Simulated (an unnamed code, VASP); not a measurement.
# Two plane-wave programs on TiO2

```xyz
6
Lattice="-1.8699 1.8699 4.7293 1.8699 -1.8699 4.7293 1.8699 1.8699 -4.7293" Properties=species:S:1:pos:R:3 pbc="T T T"
Ti    0.0000    0.0000    0.0000
Ti    0.0000    1.8699    2.3647
O     0.0000    0.0000    1.9803
O     0.0000    1.8699    4.3450
O     0.0000    1.8699    0.3843
O     0.0000    0.0000    7.4783
```

Change from the starting cell: strained cell.

Alike in both runs: functional PBE; k mesh 10 × 10 × 10; occupations gaussian, width 0.02 eV; no spin polarisation.

The unnamed code relaxed the structure, and its values are those at the end. VASP's run is a single point on that final structure, the one shown.

|  | VASP | unnamed code |
| --- | --- | --- |
| version | VASP 6.6.1 | unnamed code |
| potentials or method | VASP PAW PBE potentials, release 64 (Ti_sv, O) | scalar-relativistic, plane waves, PAW |
| plane-wave cutoff (eV) | 600 | 420 |
| valence electrons in the cell | 48 | 48 |

|  | VASP | unnamed code | unnamed code less VASP |
| --- | --- | --- | --- |
| gap on the k mesh at the Fermi level (eV) | 2.14 | 2.17 | +0.027 |
| least direct gap on the mesh (eV) | 2.51 | 2.54 | +0.021 |
| pressure (GPa) | 12.2 | 11.6 | -0.51 |
| rms of the force components (eV/Å) | 0.010 | 0.000 | -0.0100 |

The unnamed code's warnings: stress scf threshold loose.

Time and hardware:

|  | unnamed code | VASP |
| --- | --- | --- |
| wall time | 34 s | not given |
| run on | 4 threads | 1 core |
| processor | Intel Xeon Platinum 8259CL (Skylake/Cascade Lake) | virtual AMD Turin |
| launch command | `dft run input.yaml --threads 4 --pin off --max-ram 12288MiB --backend cpu --events-out ev --progress --plain --runs-dir out` | `mpirun -np 1 vasp_std > vasp.out` |

Each run was timed once on a shared host, so it is rough. The unnamed code's time covers its whole relaxation, of 6 steps. The unnamed code was a development build.
